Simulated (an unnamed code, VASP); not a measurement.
**Two plane-wave programs on Sc2TiW9C6N6**

```
C N Sc Ti W
1.0
    -4.34769   -4.40939    0.02028
     0.00255    4.38665    4.34315
    -4.39943    4.48137   -4.44069
C N Sc Ti W
6 6 2 1 9
Cartesian
  -4.4651 4.5559 -2.2540
  -4.3200 2.2188 -0.0238
  -4.3491 6.6897 -0.0896
  -4.4544 0.2254 -2.3186
  -6.4643 2.2053 2.0309
  -2.1809 -0.1387 0.0575
  -6.5169 2.2598 -2.2391
  -2.0963 4.2269 0.0673
  -2.2385 2.2283 2.1282
  -4.4511 0.0995 2.1501
  -6.5193 4.4043 0.0198
  -4.2919 -2.2451 -0.0418
  -2.2774 0.0404 2.2750
  -0.0760 2.2804 2.1153
  -6.4580 2.2395 -4.2716
  -4.5231 4.4313 -4.2751
  -6.6311 0.0542 -2.1702
  -4.2277 2.4252 -2.2769
  -4.2391 0.0003 -0.1739
  -2.1594 1.9675 -0.1956
  -6.5801 1.9567 -0.1561
  -4.2473 4.4825 -0.2081
  -4.3726 2.4796 2.2223
  -2.3115 4.3919 2.2609
```

Alike in both runs: functional PBE; k mesh 4 × 4 × 3; occupations gaussian, width 0.1 eV; no spin polarisation.

The unnamed code relaxed the structure, and its values are those at the end. VASP's run is a single point on that final structure, the one shown.

```csv
,VASP,unnamed code
version,VASP 6.6.1,unnamed code
potentials or method,"VASP PAW PBE potentials, release 64 (C, N, Sc_sv, Ti_sv, W_sv)","scalar-relativistic, plane waves, PAW"
plane-wave cutoff (eV),520,420
valence electrons in the cell,214,214
```

```csv
,VASP,unnamed code,unnamed code less VASP
gap on the k mesh at the Fermi level (eV),none,none,-
pressure (GPa),1.1,0.1,-1.02
rms of the force components (eV/Å),0.019,0.011,-0.0084
```

A gap of «none» marks a metal or a gap that the smearing closes. With one functional, cell and mesh, what is left measures potentials, basis and numerics.

Spin-orbit coupling is off throughout.

How long it took:

|  | unnamed code | VASP |
| --- | --- | --- |
| wall time | 192 s | not given |
| run on | 4 threads | 1 core |
| processor | Arm Neoverse V2 | Intel Xeon 8259CL |
| launch command | `dft run input.yaml --threads 4 --pin off --max-ram 9216MiB --backend cpu --events-out ev --progress --plain --runs-dir out` | `mpirun -np 1 vasp_std > vasp.out` |

Each time is that of a single run on a shared host, so it is rough. The unnamed code's time covers its whole relaxation, of 6 steps. The unnamed code was a development build. These times show the scale of the cost.
